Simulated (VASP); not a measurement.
# Cs2AgSbBrCl6 (a cell with a defect) in VASP: notebook

Cs2AgSbBrCl6 (a cell with a defect) is run at these levels: PBE; tasks: molecular dynamics, single point.

All numbers are computed with VASP 6.6.1; they aren't measurements. Logs are shortened: lines on timing, memory, paths and dates and some standing lists are left out, and cuts for length are marked.

## Step 1: The cell of the first run

The cell holds a defect, 11 atoms: a = 8.095 Å, b = 8.065 Å, c = 8.100 Å, α = 58.84°, β = 60.55°, γ = 58.18°.

## Step 2: Molecular dynamics, PBE

Contents of INCAR:

```
PREC = Normal
ENCUT = 350
EDIFF = 1E-5
ISMEAR = -1
SIGMA = 0.1
LREAL = False
LASPH = True
NELM = 120
ALGO = Normal
ISIF = 2
LWAVE = False
LCHARG = False
GGA = PE
IBRION = 0
NSW = 40
POTIM = 2.0
TEBEG = 1200.0
TEEND = 1200.0
ISYM = 0
NELMIN = 4
RANDOM_SEED = 272090 0 0
MDALGO = 1
ANDERSEN_PROB = 0.0
GGA_COMPAT = False
MAXMIX = 40
```

Contents of KPOINTS:

```
regular mesh
0
Gamma
  2 3 2
```

Contents of POSCAR:

```
Cs2AgSbBrCl6
1.0
    0.0506160000      5.6267080000      5.8199850000
    5.6740040000      0.1413800000      5.7292200000
    5.7961040000      5.6580440000      0.0192800000
Cs Sb Ag Cl Br
2 1 1 6 1
Direct
    0.2336150000      0.2712140000      0.2487750000
    0.7439010000      0.7566300000      0.7635940000
    0.0061140000      0.0122970000      0.9756360000
    0.4979300000      0.4968440000      0.4978820000
    0.7535530000      0.2443600000      0.2588240000
    0.2458090000      0.7700460000      0.2371220000
    0.2356340000      0.7539190000      0.7529270000
    0.7552600000      0.2465840000      0.7467080000
    0.2347910000      0.2323570000      0.7492650000
    0.7488500000      0.7502690000      0.2518170000
    0.5362370000      0.2207200000      0.8025900000
```

Potentials or basis: VASP PAW PBE potentials, release 64 (Cs_sv, Sb, Ag, Cl, Br).

The run is started by

```console
> cat potpaw_PBE.64/Cs_sv/POTCAR potpaw_PBE.64/Sb/POTCAR potpaw_PBE.64/Ag/POTCAR potpaw_PBE.64/Cl/POTCAR potpaw_PBE.64/Br/POTCAR > POTCAR
> mpirun -np 1 vasp_std > vasp.out
```

OUTCAR:

```text
PREC = Normal
   ENCUT = 350
   EDIFF = 1E-5
   ISMEAR = -1
   LREAL = False
   LASPH = True
   NELM = 120
   ISIF = 2
   GGA = PE
   IBRION = 0
   NSW = 40
   POTIM = 2.0
   TEBEG = 1200.0
   ISYM = 0
   NELMIN = 4

 ion  position               nearest neighbor table
   1  0.234  0.271  0.249-
   2  0.744  0.757  0.764-
   3  0.006  0.012  0.976-   9 2.59   8 2.68   7 2.75   6 2.80   5 2.96  10 3.00
   4  0.498  0.497  0.498-  11 2.34   5 2.81   8 2.82   6 2.86  10 2.91   7 2.92   9 3.04
   5  0.754  0.244  0.259-   4 2.81   3 2.96
   6  0.246  0.770  0.237-   3 2.80   4 2.86
   7  0.236  0.754  0.753-   3 2.75   4 2.92
   8  0.755  0.247  0.747-  11 1.70   3 2.68   4 2.82
   9  0.235  0.232  0.749-   3 2.59  11 2.63   4 3.04
  10  0.749  0.750  0.252-   4 2.91   3 3.00
  11  0.536  0.221  0.803-   8 1.70   4 2.34   9 2.63

IMPORTANT INFORMATION: All symmetrisations will be switched off!
NOSYMM: (Re-)initialisation of all symmetry stuff for point group C_1.

----------------------------------------------------------------------------------------

                                     Primitive cell

  volume of cell :     366.6650

  direct lattice vectors                    reciprocal lattice vectors
     0.050616000  5.626708000  5.819985000    -0.088400725  0.090267026  0.085321233
     5.674004000  0.141380000  5.729220000     0.089512899 -0.091997494  0.088163844
     5.796104000  5.658044000  0.019280000     0.085674437  0.089271206 -0.087051686

  length of vectors
     8.095346212  8.064630897  8.099916987     0.152455032  0.155720780  0.151285998

  position of ions in fractional coordinates (direct lattice)
     0.233615000  0.271214000  0.248775000
     0.743901000  0.756630000  0.763594000
     0.006114000  0.012297000  0.975636000
     0.497930000  0.496844000  0.497882000
     0.753553000  0.244360000  0.258824000
     0.245809000  0.770046000  0.237122000
     0.235634000  0.753919000  0.752927000
     0.755260000  0.246584000  0.746708000
     0.234791000  0.232357000  0.749265000
     0.748850000  0.750269000  0.251817000
     0.536237000  0.220720000  0.802590000

  ion indices of the primitive-cell ions
   primitive index   ion index
                 1           1
                 2           2
                 3           3
                 4           4
                 5           5
                 6           6
                 7           7
                 8           8
                 9           9
                10          10
                11          11

----------------------------------------------------------------------------------------

 KPOINTS: regular mesh

Automatic generation of k-mesh.
 Grid dimensions read from file:
 generate k-points for:    2    3    2

 Generating k-lattice:

  Cartesian coordinates                     Fractional coordinates (reciprocal lattice)
    -0.044200362  0.045133513  0.042660617     0.500000000  0.000000000  0.000000000
     0.029837633 -0.030665831  0.029387948    -0.000000000  0.333333333 -0.000000000
     0.042837218  0.044635603 -0.043525843     0.000000000 -0.000000000  0.500000000

  Length of vectors
     0.076227516  0.051906927  0.075642999

  Shift w.r.t. Gamma in fractional coordinates (k-lattice)
     0.000000000  0.000000000  0.000000000

 Subroutine IBZKPT returns following result:
 ===========================================

 Found      8 irreducible k-points:

 Following reciprocal coordinates:
            Coordinates               Weight
  0.000000  0.000000  0.000000      1.000000
  0.500000  0.000000  0.000000      1.000000
  0.000000  0.333333 -0.000000      2.000000
  0.500000  0.333333  0.000000      2.000000
  0.000000 -0.000000  0.500000      1.000000
  0.500000  0.000000  0.500000      1.000000
 -0.000000  0.333333  0.500000      2.000000
  0.500000  0.333333  0.500000      2.000000
   k-points           NKPTS =      8   k-points in BZ     NKDIM =      8   number of bands    NBANDS=     49
   number of dos      NEDOS =    301   number of ions     NIONS =     11
[... 37 lines left out ...]
   IVDW    =     0    specifies the selected vdW correction
   LEPSILON=     F    determine dielectric tensor
   LRPA    =     F    only Hartree local field effects (RPA)
 molecular dynamics for ions
 non-spin polarized calculation
  energy-cutoff  :      350.00
  volume of cell :      366.67
 maximum number of plane-waves:      5471
   NGX = 25   NGY = 25   NGZ = 25

--------------------------------------- Ionic step        1  -------------------------------------------

 number of electron      82.9999996 magnetization

 Free energy of the ion-electron system (eV)
  ---------------------------------------------------
  ext. energy  EPLUGINS =         0.00000000
  ---------------------------------------------------
  free energy    TOTEN  =       -25.12955103 eV

  energy without entropy =      -24.98533395  energy(sigma->0) =      -25.05744249

------------------------ aborting loop because EDIFF is reached ----------------------------------------

  FORCE on cell =-STRESS in cart. coord.  units (eV):
  Direction    XX          YY          ZZ          XY          YZ          ZX
  --------------------------------------------------------------------------------------
  -------------------------------------------------------------------------------------
  Total        0.6812315     21.6671466     32.0659163     -2.0135938     18.5888698     -3.1986757
  in kB        2.9767054     94.6766387    140.1150431     -8.7985877     81.2258181    -13.9769150
  external PRESSURE =      79.2561291 kB  Pullay stress =       0.0000000 kB
[... 142 lines left out ...]
  ENERGY OF THE ELECTRON-ION-THERMOSTAT SYSTEM (eV)
  ---------------------------------------------------
% ion-electron   TOTEN  =       -27.475832  see above
  kinetic energy EKIN   =         4.062516
  kin. lattice  EKIN_LAT=         0.000000  (temperature 3142.88 K)
  nose potential ES     =         0.000000
  nose kinetic   EPS    =         0.000000
  ---------------------------------------------------
  total energy   ETOTAL =       -23.413316 eV

[... ionic steps 4 to 37 ...]

--------------------------------------- Ionic step       38  -------------------------------------------

 number of electron      83.0000013 magnetization

------------------------ aborting loop because EDIFF is reached ----------------------------------------

  FORCE on cell =-STRESS in cart. coord.  units (eV):
  Direction    XX          YY          ZZ          XY          YZ          ZX
  --------------------------------------------------------------------------------------
  -------------------------------------------------------------------------------------
  Total       13.1609783     16.8798834      4.3454083      2.9612108      1.6211575     -0.9587727
  in kB       57.5081347     73.7582410     18.9876712     12.9392896      7.0838005     -4.1894477
  external PRESSURE =      50.0846823 kB  Pullay stress =       0.0000000 kB
[... 87 lines left out ...]
  ENERGY OF THE ELECTRON-ION-THERMOSTAT SYSTEM (eV)
  ---------------------------------------------------
% ion-electron   TOTEN  =       -27.657932  see above
  kinetic energy EKIN   =         4.269176
  kin. lattice  EKIN_LAT=         0.000000  (temperature 3302.76 K)
  nose potential ES     =         0.000000
  nose kinetic   EPS    =         0.000000
  ---------------------------------------------------
  total energy   ETOTAL =       -23.388756 eV

--------------------------------------- Ionic step       40  -------------------------------------------

 number of electron      83.0000017 magnetization

 Free energy of the ion-electron system (eV)
  ---------------------------------------------------
  ext. energy  EPLUGINS =         0.00000000
  ---------------------------------------------------
  free energy    TOTEN  =       -27.71362037 eV

  energy without entropy =      -27.56655805  energy(sigma->0) =      -27.64008921

 E-fermi :   2.3482     XC(G=0):  -7.8384

 val. band max:        2.3373926359   @ k =   0.0000   0.0000   0.0000
 cond. band min:       2.3513168686   @ k =  -0.0000   0.3333   0.5000
 fundamental gap:      0.0139242327
 Fermi energy:         2.3482414671

 k-point     1 :       0.0000    0.0000    0.0000
  band No.  band energies     occupation
      1     -19.1835      2.00000
      2     -19.1562      2.00000
      3     -16.5142      2.00000
      4     -13.5998      2.00000
      5     -13.5635      2.00000
      6     -13.2585      2.00000
[... 449 lines left out ...]
  ENERGY OF THE ELECTRON-ION-THERMOSTAT SYSTEM (eV)
  ---------------------------------------------------
% ion-electron   TOTEN  =       -27.713620  see above
  kinetic energy EKIN   =         4.324655
  kin. lattice  EKIN_LAT=         0.000000  (temperature 3345.68 K)
  nose potential ES     =         0.000000
  nose kinetic   EPS    =         0.000000
  ---------------------------------------------------
  total energy   ETOTAL =       -23.388966 eV
```

It took 47 min on 1 thread of Intel Xeon 8259CL, shared host; peak memory 0.41 GiB.

Caveat: the k points lie up to 0.47 Å⁻¹ apart; spin-orbit coupling is left out, which moves the levels of the heavy elements.

## Step 3: Single point, PBE

Contents of INCAR:

```
PREC = Accurate ; ENCUT = 400
EDIFF = 1E-6 ; ISMEAR = -1
SIGMA = 0.1 ; LREAL = F
LASPH = T ; NELM = 120
ALGO = Normal ; ISIF = 2
LWAVE = F ; LCHARG = F
GGA = PE ; NBANDS = 52
GGA_COMPAT = F
```

Contents of KPOINTS:

```
Automatic mesh
0
Gamma
  2 3 2
```

Contents of POSCAR:

```
Cs2AgSbBrCl6
1.0
    0.0506160000      5.6267080000      5.8199850000
    5.6740040000      0.1413800000      5.7292200000
    5.7961040000      5.6580440000      0.0192800000
Cs Sb Ag Cl Br
2 1 1 6 1
Direct
    0.2285800318      0.2718172448      0.2579796806
    0.7349698900      0.7658260613      0.7639148001
   -0.0017351447      0.0118409634      0.9793066433
    0.4933248466      0.5207073632      0.4710971728
    0.7688730151      0.2419011033      0.2290947326
    0.2472331158      0.7313029382      0.2682341884
    0.2196104342      0.7508884003      0.7682949463
    0.8946315949      0.2698413133      0.7163012665
    0.2372923946      0.2439303241      0.7477868881
    0.7801974009      0.7556275983      0.2395270190
    0.5004745265      0.1746943594      0.8294784716
```

Potentials or basis: VASP PAW PBE potentials, release 64 (Cs_sv, Sb, Ag, Cl, Br).

The run is started by

```console
> cat potpaw_PBE.64/Cs_sv/POTCAR potpaw_PBE.64/Sb/POTCAR potpaw_PBE.64/Ag/POTCAR potpaw_PBE.64/Cl/POTCAR potpaw_PBE.64/Br/POTCAR > POTCAR
> mpirun -np 1 vasp_std > vasp.out
```

Wall time 5.3 min (1 thread of Intel Xeon 8481C, shared host); peak memory 0.45 GiB.

The run converged. Its results:

- Free energy: -30.8414 eV
- Pressure: 3.5 GPa
- Largest force: 4.675 eV/Å
- Band gap on the k mesh: zero (an odd number of electrons rules out a gap without spin polarisation)

Forces on the atoms (eV/Å):
```
Cs   0.200  0.088  0.039
Cs  -1.388  0.472 -0.460
Sb   0.149  4.036 -1.662
Ag  -0.022 -0.059  0.217
Cl  -0.083 -0.123  0.061
Cl  -0.048  0.086  0.131
Cl   0.132 -0.026  0.136
Cl   0.155 -4.079  0.494
Cl  -0.212 -3.190 -2.136
Cl   0.044 -0.265 -0.187
Br   1.071  3.062  3.367
```

Stress tensor (GPa, compression positive):
```
 1.47 -0.33  0.40
-0.33  7.10  1.50
 0.40  1.50  1.88
```

Levels at points of the mesh, in eV from the Fermi level:
```csv
k point,band 37,band 38,band 39,band 40,band 41,band 42,band 43,band 44,band 45,band 46
"(0.00, 0.00, 0.00)",-2.56,-2.35,-2.29,-2.13,-1.70,0.29,1.11,1.53,2.37,2.97
"(0.50, 0.00, 0.00)",-2.61,-2.50,-2.32,-2.09,-1.88,-0.31,0.71,1.89,3.07,3.51
"(0.00, 0.00, 0.50)",-2.59,-2.49,-2.29,-2.10,-1.79,0.31,1.19,1.71,2.63,4.02
"(0.50, 0.00, 0.50)",-2.55,-2.43,-2.37,-2.32,-1.09,-0.31,1.06,1.83,2.65,3.07
```

Caveat: the k points lie up to 0.47 Å⁻¹ apart, too coarse for converged energies and pressures of a metal; spin-orbit coupling is left out, which moves the levels of the heavy elements; an odd number of electrons without spin polarisation forces a metal; a magnetic or distorted state may lie lower.

## Step 4: Single point, PBE

Contents of INCAR:

```
PREC = Accurate
ENCUT = 400
EDIFF = 1E-6
ISMEAR = -1
SIGMA = 0.1
LREAL = False
LASPH = True
NELM = 120
ALGO = Normal
ISIF = 2
LWAVE = False
LCHARG = True
GGA = PE
LELF = True
LVHAR = True
NBANDS = 52
GGA_COMPAT = False
```

KPOINTS is that of step 3.

Contents of POSCAR:

```
Cs2AgSbBrCl6
1.0
    0.0506160000      5.6267080000      5.8199850000
    5.6740040000      0.1413800000      5.7292200000
    5.7961040000      5.6580440000      0.0192800000
Cs Sb Ag Cl Br
2 1 1 6 1
Direct
    0.2233714097      0.2729386249      0.2679106488
    0.7321088617      0.7647820624      0.7621742289
   -0.0034128972     -0.0097573416      1.0046144690
    0.4905813756      0.5487503812      0.4395795650
    0.7846378693      0.2422300520      0.1939891840
    0.2475885564      0.6935462388      0.2960234882
    0.2025030191      0.7526323497      0.7834105710
    0.9995917090      0.3626545875      0.6237205347
    0.2040552221      0.2630988813      0.7362705079
    0.8046238998      0.7599458680      0.2296113496
    0.4779378282      0.1338545234      0.8669603923
```

The run is started by

```console
> cat potpaw_PBE.64/Cs_sv/POTCAR potpaw_PBE.64/Sb/POTCAR potpaw_PBE.64/Ag/POTCAR potpaw_PBE.64/Cl/POTCAR potpaw_PBE.64/Br/POTCAR > POTCAR
> mpirun -np 1 vasp_std > vasp.out
```

It took 4 min on 1 thread of Intel Xeon 8481C, shared host; peak memory 0.46 GiB.

It converged, with:

```
Free energy            : -27.9758 eV
Pressure               : 6.5 GPa
Largest force          : 6.080 eV/Å
Band gap on the k mesh : zero (an odd number of electrons rules out a gap without spin polarisation)
```

Forces in eV/Å, atoms in the order of the input:
```
Cs  -1.741 -0.471  0.595
Cs  -1.695  0.588 -0.363
Sb  -0.412  0.331 -0.643
Ag   0.096  1.755  0.407
Cl   0.919  0.044 -0.007
Cl  -0.026 -1.596 -0.110
Cl  -0.523 -0.024  0.196
Cl   1.413 -5.317 -2.588
Cl   0.084  3.991  2.171
Cl   0.209  0.029 -1.127
Br   1.676  0.670  1.470
```

Stress tensor (GPa, compression positive):
```
 7.44  0.19 -0.08
 0.19  8.65  1.41
-0.08  1.41  3.36
```

Levels at points of the mesh, in eV from the Fermi level:
```tsv
k point	band 37	band 38	band 39	band 40	band 41	band 42	band 43	band 44	band 45	band 46
(0.00, 0.00, 0.00)	-3.15	-2.95	-2.73	-2.48	-2.29	0.00	0.79	1.40	1.74	2.00
(0.50, 0.00, 0.00)	-3.17	-2.89	-2.80	-2.71	-2.57	-0.11	0.79	1.23	2.32	2.81
(0.00, 0.00, 0.50)	-3.08	-2.94	-2.78	-2.66	-2.43	0.02	0.43	1.51	2.43	2.88
(0.50, 0.00, 0.50)	-3.10	-3.04	-2.98	-2.89	-2.11	0.22	0.89	1.49	1.91	2.10
```

Caveat: the k points lie up to 0.47 Å⁻¹ apart, too coarse for converged energies and pressures of a metal; spin-orbit coupling is left out, which moves the levels of the heavy elements; an odd number of electrons without spin polarisation forces a metal; a magnetic or distorted state may lie lower.

## Step 5: Single point, PBE

Contents of INCAR:

```
SYSTEM = Cs2AgSbBrCl6
  PREC = Accurate
  ENCUT = 400
  EDIFF = 1E-6
  ISMEAR = -1
  SIGMA = 0.1
  LREAL = .False.
  LASPH = .True.
  NELM = 120
  ALGO = Normal
  ISIF = 2
  LWAVE = .False.
  LCHARG = .False.
  GGA = PE
  NBANDS = 52
  GGA_COMPAT = .False.
```

Contents of KPOINTS:

```
Automatic mesh
0
Gamma
  2 3 2
  0 0 0
```

Contents of POSCAR:

```
Cs2AgSbBrCl6
1.0
    0.0506160000      5.6267080000      5.8199850000
    5.6740040000      0.1413800000      5.7292200000
    5.7961040000      5.6580440000      0.0192800000
Cs Sb Ag Cl Br
2 1 1 6 1
Direct
    0.2254033225      0.2707940744      0.2678536003
    0.7372199602      0.7527258860      0.7581270430
   -0.0030940587     -0.0375676367      1.0323978883
    0.4975842045      0.5691619736      0.4166094954
    0.7857637533      0.2557384819      0.1751927869
    0.2292100850      0.6838164898      0.2959872362
    0.1967517505      0.7500387166      0.7864599281
    0.9688705372      0.5026967597      0.5243089536
    0.2387793651      0.2692722742      0.7369075819
    0.8034915672      0.7489981881      0.2414279929
    0.4650489436      0.1117597330      0.9080407996
```

The run is started by

```console
> cat potpaw_PBE.64/Cs_sv/POTCAR potpaw_PBE.64/Sb/POTCAR potpaw_PBE.64/Ag/POTCAR potpaw_PBE.64/Cl/POTCAR potpaw_PBE.64/Br/POTCAR > POTCAR
> mpirun -np 1 vasp_std > vasp.out
```

Run time: 3.1 min. Hardware: 1 thread of Intel Xeon 8481C, shared host; peak memory 0.47 GiB.

The run converged. Its results:

| Quantity | Value |
| --- | --- |
| Free energy | -27.4327 eV |
| Pressure | 6.5 GPa |
| Largest force | 3.534 eV/Å |
| Band gap on the k mesh | zero (an odd number of electrons rules out a gap without spin polarisation) |

Forces on the atoms (eV/Å):
```
Cs  -0.876  0.375 -0.146
Cs   0.550  0.501 -0.224
Sb  -0.545 -0.327  1.498
Ag   0.060  0.605  0.294
Cl   0.836  0.079 -0.180
Cl  -0.191 -0.532  2.379
Cl  -0.394  0.001  0.151
Cl   0.003  1.440 -3.228
Cl  -0.142 -2.343 -0.545
Cl   0.139 -1.818 -1.234
Br   0.560  2.019  1.234
```

Stress tensor (GPa, compression positive):
```
 9.50  0.20 -0.30
 0.20  5.49  0.03
-0.30  0.03  4.45
```

Levels at points of the mesh, in eV from the Fermi level:
```tsv
k point	band 39	band 40	band 41	band 42	band 43	band 44
(0.00, 0.00, 0.00)	-2.44	-1.69	-1.48	0.27	0.49	0.90
(0.50, 0.00, 0.00)	-2.35	-1.96	-1.56	-0.22	0.42	0.92
(0.00, 0.00, 0.50)	-2.31	-1.88	-1.56	-0.04	0.04	0.91
(0.50, 0.00, 0.50)	-2.09	-1.85	-1.55	0.39	0.43	1.35
```

Caveat: the k points lie up to 0.47 Å⁻¹ apart, too coarse for converged energies and pressures of a metal; spin-orbit coupling is left out, which moves the levels of the heavy elements; an odd number of electrons without spin polarisation forces a metal; a magnetic or distorted state may lie lower.

## Step 6: The runs side by side

| task | cell | cutoff (eV) | gap on the mesh (eV) | pressure (GPa) | largest force (eV/Å) |
| --- | --- | --- | --- | --- | --- |
| molecular dynamics | as given, atomic positions A | 350 | - | - | - |
| single point | as given, atomic positions B | 400 | none | 3.5 | 4.68 |
| single point | as given, atomic positions C | 400 | none | 6.5 | 6.08 |
| single point | as given, atomic positions D | 400 | none | 6.5 | 3.53 |

Alike in all rows: level PBE; potentials or basis VASP PAW PBE potentials, release 64 (Cs_sv, Sb, Ag, Cl, Br); no spin polarisation; k mesh 2 × 3 × 2; smearing fermi-dirac 0.1 eV.

Caveats: all runs use coarse meshes; spin-orbit coupling is left out, which moves the levels of the heavy elements; an odd number of electrons without spin polarisation forces a metal (at least some runs); a magnetic or distorted state may lie lower (at least some runs).

Total energies depend on the potentials used, so only differences within one code and one set of settings carry meaning.

The gap in the log of VASP goes by the Fermi energy; the results here count the filled bands.